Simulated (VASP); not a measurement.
# MoH3 (Fm-3m) in VASP: further runs

MoH3 is run at these levels: PBE; tasks: single point.

All numbers are computed with VASP 6.6.1; they aren't measurements. Logs are shortened: lines on timing, memory, paths and dates and some standing lists are left out, and cuts for length are marked.

### Step 1. The cell of the first run

The structure is cubic, space group Fm-3m (No. 225). Conventional cell: a = 4.501 Å, b = 4.501 Å, c = 4.501 Å, α = 90.00°, β = 90.00°, γ = 90.00°. H (site symmetry -43m) has 10 H at 1.95 to 2.25 Å and 4 Mo at 1.95 Å within 2.6 Å. H (site symmetry m-3m) has 8 H at 1.95 Å and 6 Mo at 2.25 Å within 2.6 Å. Mo (site symmetry m-3m) has 14 H at 1.95 to 2.25 Å within 2.6 Å.

### Step 2. Single point, PBE

INCAR

```
SYSTEM = MoH3
ALGO = Normal
EDIFF = 1E-6
ENCUT = 500
GGA = PE
GGA_COMPAT = .False.
ISIF = 2
ISMEAR = 0
LASPH = .True.
LCHARG = .False.
LREAL = .False.
LWAVE = .False.
NBANDS = 16
NELM = 120
PREC = Accurate
SIGMA = 0.15
```

KPOINTS

```
k-points
0
Gamma
  4 4 4
  0 0 0
```

POSCAR

```
MoH3
1.0
    0.0000000000      2.2503171695      2.2503171695
    2.2503171695      0.0000000000      2.2503171695
    2.2503171695      2.2503171695      0.0000000000
H Mo
3 1
Direct
    0.2500000000      0.2500000000      0.2500000000
    0.0000000000      0.0000000000      0.0000000000
    0.7500000000      0.7500000000      0.7500000000
    0.5000000000      0.5000000000      0.5000000000
```

Potentials or basis: VASP PAW PBE potentials, release 64 (H, Mo_sv).

On the command line:

```sh
cat potpaw_PBE.64/H/POTCAR potpaw_PBE.64/Mo_sv/POTCAR > POTCAR
mpirun -np 1 vasp_std > vasp.out
```

OUTCAR:

```text
SYSTEM = MoH3
   EDIFF = 1E-6
   ENCUT = 500
   GGA = PE
   ISIF = 2
   ISMEAR = 0
   LASPH = .True.
   LREAL = .False.
   NELM = 120
   PREC = Accurate

 ion  position               nearest neighbor table
   1  0.250  0.250  0.250-   4 1.95   4 1.95   4 1.95   4 1.95
   2  0.000  0.000  0.000-
   3  0.750  0.750  0.750-   4 1.95   4 1.95   4 1.95   4 1.95
   4  0.500  0.500  0.500-   1 1.95   1 1.95   1 1.95   3 1.95   3 1.95   3 1.95   3 1.95   1 1.95

  LATTYP: Found a face centered cubic cell.
 ALAT       =     4.5006343390

  Lattice vectors:

 A1 = (   0.0000000000,   2.2503171695,   2.2503171695)
 A2 = (   2.2503171695,   0.0000000000,   2.2503171695)
 A3 = (   2.2503171695,   2.2503171695,   0.0000000000)

Analysis of symmetry for initial positions (statically):
=====================================================================
 Subroutine PRICEL returns:
 Original cell was already a primitive cell.

 Routine SETGRP: Setting up the symmetry group for a
 face centered cubic supercell.

 Subroutine GETGRP returns: Found 48 space group operations
 (whereof 48 operations were pure point group operations)
 out of a pool of 48 trial point group operations.

The static configuration has the point symmetry O_h .

Analysis of symmetry for dynamics (positions and initial velocities):
=====================================================================
 Subroutine PRICEL returns:
 Original cell was already a primitive cell.

 Routine SETGRP: Setting up the symmetry group for a
 face centered cubic supercell.

 Subroutine GETGRP returns: Found 48 space group operations
 (whereof 48 operations were pure point group operations)
 out of a pool of 48 trial point group operations.

The dynamic configuration has the point symmetry O_h .

 Subroutine INISYM returns: Found 48 space group operations
 (whereof 48 operations are pure point group operations),
 and found     1 'primitive' translations

----------------------------------------------------------------------------------------

                                     Primitive cell

  volume of cell :      22.7909

  direct lattice vectors                    reciprocal lattice vectors
     0.000000000  2.250317170  2.250317170    -0.222190901  0.222190901  0.222190901
     2.250317170  0.000000000  2.250317170     0.222190901 -0.222190901  0.222190901
     2.250317170  2.250317170  0.000000000     0.222190901  0.222190901 -0.222190901

[... 71 lines left out ...]
   LREAL  =      F    real-space projection
   EDIFFG = 0.1E-04   stopping-criterion for IOM
   NSW    =      0    number of steps for IOM
   IBRION =     -1    ionic relax: 0-MD 1-quasi-New 2-CG
   NFREE  =      0    steps in history (QN), initial steepest desc. (CG)
   ISIF   =      2    stress and relaxation
   ISYM   =      2    0-nonsym 1-usesym 2-fastsym
   POTIM  = 0.5000    time-step for ionic-motion
   TEBEG  =    0.0;   TEEND  =   0.0 temperature during run
   PSTRESS=    0.0 pullay stress
   NELECT =      17.0000    total number of electrons
   NUPDOWN=      -1.0000    fix difference up-down
   EMIN   =  10.00;   EMAX   =-10.00  energy-range for DOS
   EFERMI =   0.00;   METHOD = LEGACY
   ISMEAR =     0;   SIGMA  =   0.15  broadening in eV -4-tet -1-fermi 0-gaus
   EFERMI_NEDOS =   21; number of points for ismear=-14 and -15
   IALGO  =     38    algorithm
   IMIX   =      4    mixing-type and parameters
     AMIX     =   0.40;   BMIX     =  1.00
     AMIX_MAG =   1.60;   BMIX_MAG =  1.00
  volume/ion in A,a.u.               =       5.70        38.45
  Fermi-wavevector in a.u.,A,eV,Ry     =   1.484696  2.805668 29.991606  2.204321
  Thomas-Fermi vector in A             =   2.598200
   LORBIT       =      0    0 simple, 1 ext, 2 COOP (PROOUT), +10 PAW based schemes
   GGA     = PE    functional components
   LHFCALC =     F    Hartree Fock is set to
   AEXX    =    0.0000 exact exchange contribution
   IVDW    =     0    specifies the selected vdW correction
   LEPSILON=     F    determine dielectric tensor
   LRPA    =     F    only Hartree local field effects (RPA)
 non-spin polarized calculation
 Gauss-broadening in eV      SIGMA  =   0.15
  energy-cutoff  :      500.00
  volume of cell :       22.79
 maximum number of plane-waves:       604
   NGX = 11   NGY = 11   NGZ = 11

 number of electron      17.0000000 magnetization

 Free energy of the ion-electron system (eV)
  ---------------------------------------------------
  ext. energy  EPLUGINS =         0.00000000
  ---------------------------------------------------
  free energy    TOTEN  =       -19.63964689 eV

  energy without entropy =      -19.61837312  energy(sigma->0) =      -19.62901001

 E-fermi :  10.4578     XC(G=0): -12.8366

 val. band max:       10.4044486309   @ k =   0.2500   0.0000   0.0000
 cond. band min:      10.4687726241   @ k =   0.0000   0.0000   0.0000
 fundamental gap:      0.0643239932
 Fermi energy:        10.4578373464

 k-point     1 :       0.0000    0.0000    0.0000
  band No.  band energies     occupation
      1     -50.8794      2.00000
      2     -24.7818      2.00000
      3     -24.7818      2.00000
      4     -24.7818      2.00000
      5      -2.4979      2.00000
      6       8.1940      2.00000
[... 129 lines left out ...]
      3     -25.1240      2.00000
      4     -24.9664      2.00000
      5       2.9321      2.00000
      6       3.2893      2.00000
[... 8 lines left out ...]
     15      22.8627      0.00000
     16      24.6204      0.00000

------------------------ aborting loop because EDIFF is reached ----------------------------------------

  FORCE on cell =-STRESS in cart. coord.  units (eV):
  Direction    XX          YY          ZZ          XY          YZ          ZX
  --------------------------------------------------------------------------------------
  -------------------------------------------------------------------------------------
  Total       -0.0266820     -0.0266820     -0.0266820      0.0000000      0.0000000     -0.0000000
  in kB       -1.8757176     -1.8757176     -1.8757176      0.0000000      0.0000000     -0.0000000
  external PRESSURE =      -1.8757176 kB  Pullay stress =       0.0000000 kB

 VOLUME and BASIS-vectors are now :
 -----------------------------------------------------------------------------
  energy-cutoff  :      500.00
  volume of cell :       22.79
      direct lattice vectors                 reciprocal lattice vectors
     0.000000000  2.250317170  2.250317170    -0.222190901  0.222190901  0.222190901
     2.250317170  0.000000000  2.250317170     0.222190901 -0.222190901  0.222190901
     2.250317170  2.250317170  0.000000000     0.222190901  0.222190901 -0.222190901

 POSITION                                       TOTAL-FORCE (eV/Angst)
 -----------------------------------------------------------------------------------
      1.12516      1.12516      1.12516        -0.000000     -0.000000      0.000000
      0.00000      0.00000      0.00000        -0.000000     -0.000000     -0.000000
      3.37548      3.37548      3.37548         0.000000      0.000000      0.000000
      2.25032      2.25032      2.25032        -0.000000     -0.000000     -0.000000
 -----------------------------------------------------------------------------------
    total drift:                               -0.000000     -0.000000      0.000000

  FREE ENERGIE OF THE ION-ELECTRON SYSTEM (eV)
  ---------------------------------------------------
  free  energy   TOTEN  =       -19.6396468905 eV

  energy  without entropy=      -19.6183731227  energy(sigma->0) =      -19.62901001
```

Run time: 5.1 s. Hardware: 1 thread of Intel Xeon Platinum 8488C (Sapphire Rapids), shared host; peak memory 0.13 GiB.

Results:

| Property | Result |
| --- | --- |
| Free energy | -19.6396 eV |
| Pressure | -0.2 GPa |

Levels at points of the mesh, in eV from the Fermi level:
```
           k point  band 7  band 8  band 9  band 10  band 11  band 12
(0.00, 0.00, 0.00)   -2.26   -2.26   -1.22     0.01     0.01     2.94
(0.50, 0.00, 0.00)   -2.36   -2.36   -0.61     1.28     1.28     4.64
(0.50, 0.50, 0.00)   -5.99    1.39    1.60     1.60     5.25     5.75
```

Caveat: the k points lie up to 0.60 Å⁻¹ apart.

### Step 3. Single point, PBE

This run uses another cell than the first one, of 5.75 Å³/atom, 1.010 times its volume.

INCAR

```
PREC = Accurate ; ENCUT = 500
EDIFF = 1E-6 ; ISMEAR = 0
SIGMA = 0.15 ; LREAL = F
LASPH = T ; NELM = 120
ALGO = Normal ; ISIF = 2
LWAVE = F ; LCHARG = F
GGA = PE ; NBANDS = 16
GGA_COMPAT = F
```

KPOINTS

```
regular mesh
0
Gamma
  5 5 5
```

POSCAR

```
MoH3
1.0
    0.0000000000      2.2577585654      2.2577585654
    2.2577585654      0.0000000000      2.2577585654
    2.2577585654      2.2577585654      0.0000000000
H Mo
3 1
Direct
    0.2500000000      0.2500000000      0.2500000000
    0.5000000000      0.5000000000      0.5000000000
    0.7500000000      0.7500000000      0.7500000000
    0.0000000000      0.0000000000      0.0000000000
```

Potentials or basis: VASP PAW PBE potentials, release 64 (H, Mo_sv).

On the command line:

```sh
cat potpaw_PBE.64/H/POTCAR potpaw_PBE.64/Mo_sv/POTCAR > POTCAR
mpirun -np 1 vasp_std > vasp.out
```

OUTCAR:

```text
PREC = Accurate
   ENCUT = 500
   EDIFF = 1E-6
   ISMEAR = 0
   LREAL = F
   LASPH = T
   NELM = 120
   ISIF = 2
   GGA = PE

 ion  position               nearest neighbor table
   1  0.250  0.250  0.250-   4 1.96   4 1.96   4 1.96   4 1.96
   2  0.500  0.500  0.500-
   3  0.750  0.750  0.750-   4 1.96   4 1.96   4 1.96   4 1.96
   4  0.000  0.000  0.000-   1 1.96   3 1.96   3 1.96   3 1.96   1 1.96   1 1.96   3 1.96   1 1.96

  LATTYP: Found a face centered cubic cell.
 ALAT       =     4.5155171308

  Lattice vectors:

 A1 = (   0.0000000000,   2.2577585654,   2.2577585654)
 A2 = (   2.2577585654,   0.0000000000,   2.2577585654)
 A3 = (   2.2577585654,   2.2577585654,   0.0000000000)

Analysis of symmetry for initial positions (statically):
=====================================================================
 Subroutine PRICEL returns:
 Original cell was already a primitive cell.

 Routine SETGRP: Setting up the symmetry group for a
 face centered cubic supercell.
[... 155 lines left out ...]

 E-fermi :  10.6980     XC(G=0): -12.7871

 val. band max:       10.5688417494   @ k =   0.4000   0.2000   0.0000
 cond. band min:      10.7186761160   @ k =   0.2000   0.2000   0.0000
 fundamental gap:      0.1498343666
 Fermi energy:        10.6979577940

 k-point     1 :       0.0000    0.0000    0.0000
  band No.  band energies     occupation
      1     -51.0854      2.00000
      2     -24.9890      2.00000
      3     -24.9890      2.00000
      4     -24.9890      2.00000
      5      -2.5370      2.00000
      6       8.0433      2.00000
[... 167 lines left out ...]
      3     -25.2482      2.00000
      4     -25.1316      2.00000
      5       2.2030      2.00000
      6       3.0183      2.00000
[... 8 lines left out ...]
     15      22.8568      0.00000
     16      26.2359      0.00000

------------------------ aborting loop because EDIFF is reached ----------------------------------------

  FORCE on cell =-STRESS in cart. coord.  units (eV):
  Direction    XX          YY          ZZ          XY          YZ          ZX
  --------------------------------------------------------------------------------------
  -------------------------------------------------------------------------------------
  Total       -0.0088624     -0.0088624     -0.0088624      0.0000000      0.0000000      0.0000000
  in kB       -0.6168817     -0.6168817     -0.6168817      0.0000000      0.0000000      0.0000000
  external PRESSURE =      -0.6168817 kB  Pullay stress =       0.0000000 kB

 VOLUME and BASIS-vectors are now :
 -----------------------------------------------------------------------------
  energy-cutoff  :      500.00
  volume of cell :       23.02
      direct lattice vectors                 reciprocal lattice vectors
     0.000000000  2.257758565  2.257758565    -0.221458577  0.221458577  0.221458577
     2.257758565  0.000000000  2.257758565     0.221458577 -0.221458577  0.221458577
     2.257758565  2.257758565  0.000000000     0.221458577  0.221458577 -0.221458577

 POSITION                                       TOTAL-FORCE (eV/Angst)
 -----------------------------------------------------------------------------------
      1.12888      1.12888      1.12888         0.000000      0.000000     -0.000000
      2.25776      2.25776      2.25776         0.000000      0.000000     -0.000000
      3.38664      3.38664      3.38664        -0.000000     -0.000000      0.000000
      0.00000      0.00000      0.00000         0.000000      0.000000     -0.000000
 -----------------------------------------------------------------------------------
    total drift:                               -0.000000     -0.000000     -0.000000

  FREE ENERGIE OF THE ION-ELECTRON SYSTEM (eV)
  ---------------------------------------------------
  free  energy   TOTEN  =       -19.4466582457 eV

  energy  without entropy=      -19.4334036211  energy(sigma->0) =      -19.44003093
```

stdout:

```text
POSCAR found type information on POSCAR H Mo
 POSCAR found :  2 types and       4 ions
 scaLAPACK will be used
 LDA part: xc-table for (Slater+PW92), standard interpolation
 POSCAR, INCAR and KPOINTS ok, starting setup
 FFT: planning ... GRIDC
 FFT: planning ... GRID_SOFT
 FFT: planning ... GRID
 WAVECAR not read
 entering main loop
```

It took 5.1 s on 1 thread of Intel Xeon Platinum 8488C (Sapphire Rapids), shared host; peak memory 0.13 GiB.

What came out:

```
Free energy : -19.4467 eV
Pressure    : -0.1 GPa
```

Levels at points of the mesh, in eV from the Fermi level:
| k point | band 5 | band 6 | band 7 | band 8 | band 9 | band 10 | band 11 | band 12 | band 13 | band 14 |
| --- | --- | --- | --- | --- | --- | --- | --- | --- | --- | --- |
| (0.00, 0.00, 0.00) | -13.23 | -2.65 | -2.65 | -2.65 | -1.62 | -0.41 | -0.41 | 2.64 | 11.26 | 11.26 |

Caveat: the k points lie up to 0.48 Å⁻¹ apart.

### Step 4. Single point, PBE

This run uses another cell than the first one, of 5.75 Å³/atom, 1.010 times its volume.

INCAR

```
SYSTEM = MoH3
PREC = Accurate ; ENCUT = 500
EDIFF = 1E-6 ; ISMEAR = 0
SIGMA = 0.15 ; LREAL = .FALSE.
LASPH = .TRUE. ; NELM = 120
ALGO = Normal ; ISIF = 2
LWAVE = .FALSE. ; LCHARG = .FALSE.
GGA = PE ; NBANDS = 16
GGA_COMPAT = .FALSE.
```

KPOINTS

```
Automatic mesh
0
G
  5 5 5
  0 0 0
```

POSCAR

```
MoH3
1.0
    0.0000000000      2.2578053015      2.2578053015
    2.2578053015      0.0000000000      2.2578053015
    2.2578053015      2.2578053015      0.0000000000
H Mo
3 1
Direct
    0.2500000000      0.2500000000      0.2500000000
    0.7500000000      0.7500000000      0.7500000000
    0.5000000000      0.5000000000      0.5000000000
    0.0000000000      0.0000000000      0.0000000000
```

Potentials or basis: VASP PAW PBE potentials, release 64 (H, Mo_sv).

On the command line:

```sh
cat potpaw_PBE.64/H/POTCAR potpaw_PBE.64/Mo_sv/POTCAR > POTCAR
mpirun -np 1 vasp_std > vasp.out
```

OUTCAR:

```text
SYSTEM = MoH3
   PREC = Accurate
   ENCUT = 500
   EDIFF = 1E-6
   ISMEAR = 0
   LREAL = .FALSE.
   LASPH = .TRUE.
   NELM = 120
   ISIF = 2
   GGA = PE

 ion  position               nearest neighbor table
   1  0.250  0.250  0.250-   4 1.96   4 1.96   4 1.96   4 1.96
   2  0.750  0.750  0.750-   4 1.96   4 1.96   4 1.96   4 1.96
   3  0.500  0.500  0.500-
   4  0.000  0.000  0.000-   1 1.96   2 1.96   2 1.96   2 1.96   2 1.96   1 1.96   1 1.96   1 1.96

  LATTYP: Found a face centered cubic cell.
 ALAT       =     4.5156106030

  Lattice vectors:

 A1 = (   0.0000000000,   2.2578053015,   2.2578053015)
 A2 = (   2.2578053015,   0.0000000000,   2.2578053015)
 A3 = (   2.2578053015,   2.2578053015,   0.0000000000)

Analysis of symmetry for initial positions (statically):
=====================================================================
 Subroutine PRICEL returns:
 Original cell was already a primitive cell.

 Routine SETGRP: Setting up the symmetry group for a
 face centered cubic supercell.

 Subroutine GETGRP returns: Found 48 space group operations
 (whereof 48 operations were pure point group operations)
 out of a pool of 48 trial point group operations.

[... 155 lines left out ...]
 fundamental gap:      0.1498154451
 Fermi energy:        10.6970706351

 k-point     1 :       0.0000    0.0000    0.0000
  band No.  band energies     occupation
      1     -51.0863      2.00000
      2     -24.9899      2.00000
      3     -24.9899      2.00000
      4     -24.9899      2.00000
      5      -2.5374      2.00000
      6       8.0426      2.00000
[... 167 lines left out ...]
      3     -25.2490      2.00000
      4     -25.1325      2.00000
      5       2.2025      2.00000
      6       3.0179      2.00000
[... 8 lines left out ...]
     15      22.8554      0.00000
     16      26.2343      0.00000

------------------------ aborting loop because EDIFF is reached ----------------------------------------

  FORCE on cell =-STRESS in cart. coord.  units (eV):
  Direction    XX          YY          ZZ          XY          YZ          ZX
  --------------------------------------------------------------------------------------
  -------------------------------------------------------------------------------------
  Total       -0.0106754     -0.0106754     -0.0106754      0.0000000      0.0000000     -0.0000000
  in kB       -0.7430271     -0.7430271     -0.7430271      0.0000000      0.0000000     -0.0000000
  external PRESSURE =      -0.7430271 kB  Pullay stress =       0.0000000 kB

 VOLUME and BASIS-vectors are now :
 -----------------------------------------------------------------------------
  energy-cutoff  :      500.00
  volume of cell :       23.02
      direct lattice vectors                 reciprocal lattice vectors
     0.000000000  2.257805301  2.257805301    -0.221453993  0.221453993  0.221453993
     2.257805301  0.000000000  2.257805301     0.221453993 -0.221453993  0.221453993
     2.257805301  2.257805301  0.000000000     0.221453993  0.221453993 -0.221453993

 POSITION                                       TOTAL-FORCE (eV/Angst)
 -----------------------------------------------------------------------------------
      1.12890      1.12890      1.12890        -0.000000     -0.000000      0.000000
      3.38671      3.38671      3.38671         0.000000      0.000000      0.000000
      2.25781      2.25781      2.25781         0.000000      0.000000     -0.000000
      0.00000      0.00000      0.00000         0.000000      0.000000     -0.000000
 -----------------------------------------------------------------------------------
    total drift:                               -0.000000     -0.000000     -0.000000

  FREE ENERGIE OF THE ION-ELECTRON SYSTEM (eV)
  ---------------------------------------------------
  free  energy   TOTEN  =       -19.4466575263 eV

  energy  without entropy=      -19.4334017641  energy(sigma->0) =      -19.44002965
```

stdout:

```text
POSCAR found type information on POSCAR H Mo
 POSCAR found :  2 types and       4 ions
 scaLAPACK will be used
 LDA part: xc-table for (Slater+PW92), standard interpolation
 POSCAR, INCAR and KPOINTS ok, starting setup
 FFT: planning ... GRIDC
 FFT: planning ... GRID_SOFT
 FFT: planning ... GRID
 WAVECAR not read
 entering main loop
```

Run time: 5.2 s. Hardware: 1 thread of Intel Xeon Platinum 8488C (Sapphire Rapids), shared host; peak memory 0.13 GiB.

Results:

```
Free energy : -19.4467 eV
Pressure    : -0.1 GPa
```

Caveat: the k points lie up to 0.48 Å⁻¹ apart.
